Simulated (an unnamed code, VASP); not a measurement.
## Li2Al3H9 in VASP and in the unnamed code

```
CELL_PARAMETERS angstrom
4.09689 0.00000 0.00000
0.00000 4.09689 0.00000
0.00000 0.00000 12.29066
ATOMIC_POSITIONS crystal
Li 0.50000 0.50000 0.83333
Li 0.50000 0.50000 0.16667
Al 0.00000 0.00000 0.66667
Al 0.00000 0.00000 0.00000
Al 0.00000 0.00000 0.33333
H 0.50000 0.00000 0.66667
H 0.50000 0.00000 0.00000
H 0.50000 0.00000 0.33333
H 0.00000 0.50000 0.66667
H 0.00000 0.50000 0.00000
H 0.00000 0.50000 0.33333
H 0.00000 0.00000 0.83333
H 0.00000 0.00000 0.16667
H 0.00000 0.00000 0.50000
```

Change from the starting cell: ordered vacancies on the A sites of perovskite (P4/mmm, No. 123).

Alike in both runs: task relaxation of cell and atoms; functional PBE; k mesh 4 × 4 × 2; occupations gaussian, width 0.1 eV; no spin polarisation.

|  | VASP | unnamed code |
| --- | --- | --- |
| version | VASP 6.6.1 | unnamed code |
| potentials or method | VASP PAW PBE potentials, release 64 (Li_sv, Al, H), cutoff 600 eV | scalar-relativistic, plane waves, PAW |
| valence electrons in the cell | 24 | 24 |

VASP gave:

* gap on the k mesh at the Fermi level, each at its own relaxed structure (eV): none
* relaxed volume (Å³/atom): 10.64
* relaxed cell length with the largest relative difference (Å): 3.689

Q: Estimate the unnamed code's values.

A: gap on the k mesh at the Fermi level, each at its own relaxed structure (eV): none; relaxed volume (Å³/atom): 10.61; relaxed cell length with the largest relative difference (Å): 3.684.

A gap of «none» marks a metal or a gap that the smearing closes.

The k mesh is coarse, so the values compare programs but aren't converged. Noted on VASP's run: the cutoff is short for stress, so the pressure is rough; the volume moved by over 15 %.

Wall times: PBE cell relaxation in the unnamed code, 18 s on one thread of Intel Xeon 6975P-C (Granite Rapids). The times give a sense of scale, and aren't a controlled comparison. The hosts were shared, so the times are rough. The unnamed code was a development build.
